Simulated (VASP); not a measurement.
Runs of VASP 6.6.1 on Fe. The structure is that of space group Fm-3m (No. 225), or close to it. The cells are those of the table. 

| cell | k mesh | gap on the mesh (eV) | pressure (GPa) |
| --- | --- | --- | --- |
| a = 2.440 Å, angles 60.0°, 1 atom | 27 × 27 × 27 | none | -0.7 |
| a = 2.456 Å, angles 60.0°, 1 atom | 18 × 18 × 18 | none | -6.0 |
| a = 2.487 Å, angles 60.0°, 1 atom | 18 × 18 × 18 | none | -15.0 |
| a = 2.407 Å, angles 60.0°, 1 atom | 18 × 18 × 18 | none | 11.9 |
| a = 2.407 Å, angles 60.0°, 1 atom | 27 × 27 × 27 | none | 11.9 |
| a = 2.472 Å, angles 60.0°, 1 atom | 54 × 54 × 54 | none | (a) |
| a = 2.440 Å, angles 60.0°, 1 atom | 54 × 54 × 54 | none | -0.7 |
| a = 2.390 Å, angles 60.0°, 1 atom | 27 × 27 × 27 | none | 19.3 |
| a = 2.390 Å, angles 60.0°, 1 atom | 18 × 18 × 18 | none | 19.3 |
| a = 2.423 Å, angles 60.0°, 1 atom | 27 × 27 × 27 | none | 5.2 |
| a = 2.423 Å, angles 60.0°, 1 atom | 18 × 18 × 18 | none | 5.2 |
| a = 2.456 Å, angles 60.0°, 1 atom | 54 × 54 × 54 | none | -6.0 |

Alike in all rows: task single point; level PBE; potentials or basis VASP PAW PBE potentials, release 64 (Fe); no spin polarisation; cutoff (eV) 520; smearing fermi-dirac 0.0612256 eV.

Task: Estimate the missing entries.

Result: (a) -10.8.

Caveats: the run has no spin polarisation.

A gap of «none» marks levels without a gap at the run's occupations.

Cost: 12 timed runs behind this (PBE single point) took 27 s to 3 min of wall time each (median 77 s), on one MPI rank of AMD EPYC 9R45 (Zen 5) or Intel Xeon 6975P-C. Launch command: `mpirun -np 1 vasp_std > vasp.out`. The hosts were shared with other jobs, which can slow a run.
